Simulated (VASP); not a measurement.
# TiCo (Pm-3m) in VASP: notebook

Runs on TiCo. Level: r2SCAN. Tasks: single point, relaxation of cell and atoms.

Program: VASP 6.6.1. These are calculated values, not measurements. Logs are shortened: lines on timing, memory, paths and dates and some standing lists are left out, and cuts for length are marked.

**1. The cell of the first run**

Symmetry: Pm-3m, No. 221, cubic system. The conventional cell has a = 2.989 Å, b = 2.989 Å, c = 2.989 Å, α = 90.00°, β = 90.00°, γ = 90.00°. Ti (site symmetry m-3m) has 8 Co at 2.59 Å and 6 Ti at 2.99 Å within 3.4 Å. Co (site symmetry m-3m) has 8 Ti at 2.59 Å and 6 Co at 2.99 Å within 3.4 Å.

**2. Single point, r2SCAN, collinear spin, ferrimagnetic start**

File POSCAR:

```
TiCo
1.0
    2.9887303221      0.0000000000      0.0000000000
    0.0000000000      2.9887303221      0.0000000000
    0.0000000000      0.0000000000      2.9887303221
Ti Co
1 1
Direct
    0.5000000000      0.5000000000      0.5000000000
    0.0000000000      0.0000000000      0.0000000000
```

File INCAR.step1:

```
  ALGO = Normal
  EDIFF = 1E-4
  ENCUT = 520
  GGA = PE
  ISMEAR = 0
  ISPIN = 2
  LASPH = True
  LCHARG = False
  LMAXMIX = 4
  LREAL = False
  LWAVE = True
  MAGMOM = -0.27 1.55
  NBANDS = 22
  NELM = 150
  PREC = Accurate
  SIGMA = 0.1
```

File INCAR.step2:

```
  ALGO = Normal
  EDIFF = 1E-6
  ENCUT = 520
  ISIF = 2
  ISMEAR = 0
  ISPIN = 2
  ISTART = 1
  LASPH = True
  LCHARG = False
  LMAXMIX = 4
  LMIXTAU = True
  LORBIT = 11
  LREAL = False
  LWAVE = False
  MAGMOM = -0.27 1.55
  METAGGA = R2SCAN
  NBANDS = 22
  NELM = 150
  PREC = Accurate
  SIGMA = 0.1
```

File KPOINTS:

```
k-points
0
Gamma
  14 14 14
```

Potentials or basis: VASP PAW PBE potentials, release 64 (Ti_sv, Co).

Run with:

```sh
$ cat potpaw_PBE.64/Ti_sv/POTCAR potpaw_PBE.64/Co/POTCAR > POTCAR
$ cp INCAR.step1 INCAR
$ mpirun -np 1 vasp_std > vasp.out
$ cp INCAR.step2 INCAR
$ mpirun -np 1 vasp_std > vasp.out
```

OUTCAR:

```text
EDIFF = 1E-6
   ENCUT = 520
   ISIF = 2
   ISMEAR = 0
   ISPIN = 2
   ISTART = 1
   LASPH = True
   LORBIT = 11
   LREAL = False
   METAGGA = R2SCAN
   NELM = 150
   PREC = Accurate

 ion  position               nearest neighbor table
   1  0.500  0.500  0.500-   2 2.59   2 2.59   2 2.59   2 2.59   2 2.59   2 2.59   2 2.59   2 2.59

   2  0.000  0.000  0.000-   1 2.59   1 2.59   1 2.59   1 2.59   1 2.59   1 2.59   1 2.59   1 2.59

  LATTYP: Found a simple cubic cell.
 ALAT       =     2.9887303221

  Lattice vectors:

 A1 = (   2.9887303221,   0.0000000000,   0.0000000000)
 A2 = (   0.0000000000,   2.9887303221,   0.0000000000)
 A3 = (   0.0000000000,   0.0000000000,   2.9887303221)

Analysis of symmetry for initial positions (statically):
=====================================================================
 Subroutine PRICEL returns:
 Original cell was already a primitive cell.

 Routine SETGRP: Setting up the symmetry group for a
 simple cubic supercell.

 Subroutine GETGRP returns: Found 48 space group operations
 (whereof 48 operations were pure point group operations)
 out of a pool of 48 trial point group operations.

The static configuration has the point symmetry O_h .

Analysis of symmetry for dynamics (positions and initial velocities):
=====================================================================
 Subroutine PRICEL returns:
 Original cell was already a primitive cell.

 Routine SETGRP: Setting up the symmetry group for a
 simple cubic supercell.

 Subroutine GETGRP returns: Found 48 space group operations
 (whereof 48 operations were pure point group operations)
 out of a pool of 48 trial point group operations.

The dynamic configuration has the point symmetry O_h .

Analysis of structural, dynamic, and magnetic symmetry:
=====================================================================
 Subroutine PRICEL returns:
 Original cell was already a primitive cell.

 Routine SETGRP: Setting up the symmetry group for a
 simple cubic supercell.

 Subroutine GETGRP returns: Found 48 space group operations
 (whereof 48 operations were pure point group operations)
 out of a pool of 48 trial point group operations.

The overall configuration has the point symmetry O_h .

 Subroutine INISYM returns: Found 48 space group operations
 (whereof 48 operations are pure point group operations),
 and found     1 'primitive' translations

----------------------------------------------------------------------------------------

                                     Primitive cell

  volume of cell :      26.6969

  direct lattice vectors                    reciprocal lattice vectors
     2.988730322  0.000000000  0.000000000     0.334590241  0.000000000  0.000000000
     0.000000000  2.988730322  0.000000000     0.000000000  0.334590241  0.000000000
     0.000000000  0.000000000  2.988730322     0.000000000  0.000000000  0.334590241

  length of vectors
     2.988730322  2.988730322  2.988730322     0.334590241  0.334590241  0.334590241

  position of ions in fractional coordinates (direct lattice)
     0.500000000  0.500000000  0.500000000
     0.000000000  0.000000000  0.000000000

  ion indices of the primitive-cell ions
   primitive index   ion index
                 1           1
                 2           2

----------------------------------------------------------------------------------------

 KPOINTS: k-points

Automatic generation of k-mesh.
 Grid dimensions read from file:
 generate k-points for:   14   14   14

 Generating k-lattice:

  Cartesian coordinates                     Fractional coordinates (reciprocal lattice)
     0.023899303  0.000000000  0.000000000     0.071428571  0.000000000  0.000000000
     0.000000000  0.023899303  0.000000000     0.000000000  0.071428571  0.000000000
     0.000000000  0.000000000  0.023899303     0.000000000  0.000000000  0.071428571

  Length of vectors
     0.023899303  0.023899303  0.023899303

  Shift w.r.t. Gamma in fractional coordinates (k-lattice)
     0.000000000  0.000000000  0.000000000

 Subroutine IBZKPT returns following result:
 ===========================================

 Found    120 irreducible k-points:

 Following reciprocal coordinates:
            Coordinates               Weight
  0.000000  0.000000  0.000000      1.000000
  0.071429  0.000000  0.000000      6.000000
  0.142857  0.000000  0.000000      6.000000
  0.214286  0.000000  0.000000      6.000000
  0.285714  0.000000  0.000000      6.000000
  0.357143  0.000000  0.000000      6.000000
[... 16 lines left out ...]
  0.285714  0.214286  0.000000     24.000000
  0.357143  0.214286  0.000000     24.000000
 [... further k-points ...]
   k-points           NKPTS =    120   k-points in BZ     NKDIM =    120   number of bands    NBANDS=     22
   number of dos      NEDOS =    301   number of ions     NIONS =      2
   total plane-waves  NPLWV =  13824
   dimension x,y,z NGX =    24 NGY =   24 NGZ =   24
   dimension x,y,z NGXF=    48 NGYF=   48 NGZF=   48
   ions per type =               1   1
   NGX,Y,Z   is equivalent  to a cutoff of  13.35, 13.35, 13.35 a.u.
   NGXF,Y,Z  is equivalent  to a cutoff of  26.70, 26.70, 26.70 a.u.
 SYSTEM =  unknown system
   PREC   = accura    normal or accurate (medium, high low for compatibility)
   ISTART =      1    job   : 0-new  1-cont  2-samecut
   ICHARG =      0    charge: 1-file 2-atom 10-const
   ISPIN  =      2    spin polarized calculation?
   LNONCOLLINEAR =      F non collinear calculations
   LSORBIT =      F    spin-orbit coupling
   LASPH  =      T    aspherical Exc in radial PAW
   ENCUT  =  520.0 eV  38.22 Ry    6.18 a.u.   5.56  5.56  5.56*2*pi/ulx,y,z
   NELM   =    150;   NELMIN=  2; NELMDL=  0     # of ELM steps
   EDIFF  = 0.1E-05   stopping-criterion for ELM
   LREAL  =      F    real-space projection
   EDIFFG = 0.1E-04   stopping-criterion for IOM
   NSW    =      0    number of steps for IOM
   IBRION =     -1    ionic relax: 0-MD 1-quasi-New 2-CG
   NFREE  =      0    steps in history (QN), initial steepest desc. (CG)
   ISIF   =      2    stress and relaxation
   ISYM   =      2    0-nonsym 1-usesym 2-fastsym
   POTIM  = 0.5000    time-step for ionic-motion
   TEBEG  =    0.0;   TEEND  =   0.0 temperature during run
   PSTRESS=    0.0 pullay stress
   NELECT =      21.0000    total number of electrons
   NUPDOWN=      -1.0000    fix difference up-down
   EMIN   =  10.00;   EMAX   =-10.00  energy-range for DOS
   EFERMI =   0.00;   METHOD = LEGACY
   ISMEAR =     0;   SIGMA  =   0.10  broadening in eV -4-tet -1-fermi 0-gaus
   EFERMI_NEDOS =   21; number of points for ismear=-14 and -15
   IALGO  =     38    algorithm
   IMIX   =      4    mixing-type and parameters
     AMIX     =   0.40;   BMIX     =  1.00
     AMIX_MAG =   1.60;   BMIX_MAG =  1.00
  volume/ion in A,a.u.               =      13.35        90.08
  Fermi-wavevector in a.u.,A,eV,Ry     =   1.511221  2.855793 31.072818  2.283788
  Thomas-Fermi vector in A             =   2.621307
   LORBIT       =     11    0 simple, 1 ext, 2 COOP (PROOUT), +10 PAW based schemes
   METAGGA = R2SCAN    functional components
   LHFCALC =     F    Hartree Fock is set to
   AEXX    =    0.0000 exact exchange contribution
   IVDW    =     0    specifies the selected vdW correction
   LEPSILON=     F    determine dielectric tensor
   LRPA    =     F    only Hartree local field effects (RPA)
 spin polarized calculation
 Gauss-broadening in eV      SIGMA  =   0.10
  energy-cutoff  :      520.00
  volume of cell :       26.70
 maximum number of plane-waves:       739
 NGX is ok and might be reduce to    24
   NGX = 11   NGY = 11   NGZ = 11

 number of electron      20.9999984 magnetization       0.8931297

 Free energy of the ion-electron system (eV)
  ---------------------------------------------------
  ext. energy  EPLUGINS =         0.00000000
  ---------------------------------------------------
  free energy    TOTEN  =       -27.02827528 eV

  energy without entropy =      -27.02415733  energy(sigma->0) =      -27.02621630

 E-fermi :   9.8674     XC(G=0): -13.6250

 val. band max:        9.8659260879   @ k =   0.5000   0.5000   0.0714
 cond. band min:       9.8731166426   @ k =   0.4286   0.1429   0.0714
 fundamental gap:      0.0071905547
 Fermi energy:         9.8673525847

 spin component 1

 k-point     1 :       0.0000    0.0000    0.0000
  band No.  band energies     occupation
      1     -49.4631      1.00000
      2     -24.5168      1.00000
      3     -24.5168      1.00000
      4     -24.5168      1.00000
      5       1.9478      1.00000
      6       5.1529      1.00000
[... 14 lines left out ...]
     21      30.1633      0.00000
     22      31.7464      0.00000
[... 552 lines left out ...]
  band No.  band energies     occupation
      1     -49.4260      1.00000
      2     -24.7438      1.00000
      3     -24.6075      1.00000
      4     -24.4876      1.00000
      5       4.6717      1.00000
      6       5.8131      1.00000
[... 14 lines left out ...]
     21      28.7956      0.00000
     22      30.1255      0.00000

 [... further k-points ...]

 spin component 2

 k-point     1 :       0.0000    0.0000    0.0000
  band No.  band energies     occupation
      1     -49.7676      1.00000
      2     -24.8105      1.00000
      3     -24.8105      1.00000
      4     -24.8105      1.00000
      5       1.5085      1.00000
      6       6.4569      1.00000
[... 14 lines left out ...]
     21      30.4863      0.00000
     22      31.5146      0.00000
[... 552 lines left out ...]
  band No.  band energies     occupation
      1     -49.7279      1.00000
      2     -25.0524      1.00000
      3     -24.9076      1.00000
      4     -24.7801      1.00000
      5       4.4847      1.00000
      6       6.7129      1.00000
[... 14 lines left out ...]
     21      28.4814      0.00000
     22      30.2312      0.00000

 [... further k-points ...]

------------------------ aborting loop because EDIFF is reached ----------------------------------------

  FORCE on cell =-STRESS in cart. coord.  units (eV):
  Direction    XX          YY          ZZ          XY          YZ          ZX
  --------------------------------------------------------------------------------------
  -------------------------------------------------------------------------------------
  Total        0.0562906      0.0562906      0.0562906     -0.0000000     -0.0000000     -0.0000000
  in kB        3.3782065      3.3782065      3.3782065     -0.0000000     -0.0000000     -0.0000000
  external PRESSURE =       3.3782065 kB  Pullay stress =       0.0000000 kB

 VOLUME and BASIS-vectors are now :
 -----------------------------------------------------------------------------
  energy-cutoff  :      520.00
  volume of cell :       26.70
      direct lattice vectors                 reciprocal lattice vectors
     2.988730322  0.000000000  0.000000000     0.334590241  0.000000000  0.000000000
     0.000000000  2.988730322  0.000000000     0.000000000  0.334590241  0.000000000
     0.000000000  0.000000000  2.988730322     0.000000000  0.000000000  0.334590241

 POSITION                                       TOTAL-FORCE (eV/Angst)
 -----------------------------------------------------------------------------------
      1.49437      1.49437      1.49437         0.000000      0.000000      0.000000
      0.00000      0.00000      0.00000         0.000000      0.000000      0.000000
 -----------------------------------------------------------------------------------
    total drift:                                0.000000      0.000000     -0.000000

  FREE ENERGIE OF THE ION-ELECTRON SYSTEM (eV)
  ---------------------------------------------------
  free  energy   TOTEN  =       -27.0282752783 eV

  energy  without entropy=      -27.0241573285  energy(sigma->0) =      -27.02621630

 total charge

# of ion       s       p       d       tot
------------------------------------------
    1        2.243   6.197   1.802  10.242
    2        0.558   0.524   7.237   8.319
--------------------------------------------------
tot          2.801   6.720   9.039  18.561

 magnetization (x)

# of ion       s       p       d       tot
------------------------------------------
    1       -0.008  -0.039  -0.241  -0.287
    2        0.044  -0.031   1.371   1.384
--------------------------------------------------
tot          0.036  -0.070   1.131   1.096
```

Run time: 3.7 min. Hardware: 1 thread of Intel Xeon Platinum 8375C at 2.90GHz (Ice Lake), shared host; peak memory 0.24 GiB.

Results:

* Free energy: -27.0283 eV
* Pressure: 0.3 GPa
* Net moment: 0.89 μB per cell
* Site moments: Ti -0.29; Co +1.38 μB
* Valence electrons inside the program's atomic spheres: Ti 10.24; Co 8.32

Levels at points of the mesh, in eV from the Fermi level:
Spin up:
```tsv
k point	band 9	band 10	band 11	band 12	band 13	band 14
(0.00, 0.00, 0.00)	-2.36	-2.36	0.56	0.56	2.89	2.89
(0.50, 0.00, 0.00)	-2.51	-2.06	-1.23	-0.29	0.87	0.87
(0.50, 0.50, 0.00)	-2.38	-1.28	0.65	0.65	1.30	2.57
(0.50, 0.50, 0.50)	-2.36	-2.06	-2.06	-2.06	3.69	3.69
```
Spin down:
| k point | band 7 | band 8 | band 9 | band 10 | band 11 | band 12 | band 13 | band 14 |
| --- | --- | --- | --- | --- | --- | --- | --- | --- |
| (0.00, 0.00, 0.00) | -3.41 | -1.43 | -1.43 | -1.43 | 1.58 | 1.58 | 2.87 | 2.87 |
| (0.50, 0.00, 0.00) | -1.55 | -1.54 | -1.17 | -1.00 | -0.90 | 0.69 | 0.69 | 1.47 |
| (0.50, 0.50, 0.00) | -2.45 | -2.45 | 0.24 | 0.24 | 1.02 | 1.11 | 1.27 | 2.70 |
| (0.50, 0.50, 0.50) | -2.55 | -2.33 | -2.33 | -2.33 | 1.06 | 1.06 | 3.25 | 3.25 |

Caveat: the PAW data sets were made with another functional, which shifts forces and pressure a little.

(Part 1 of 2 ends here.)
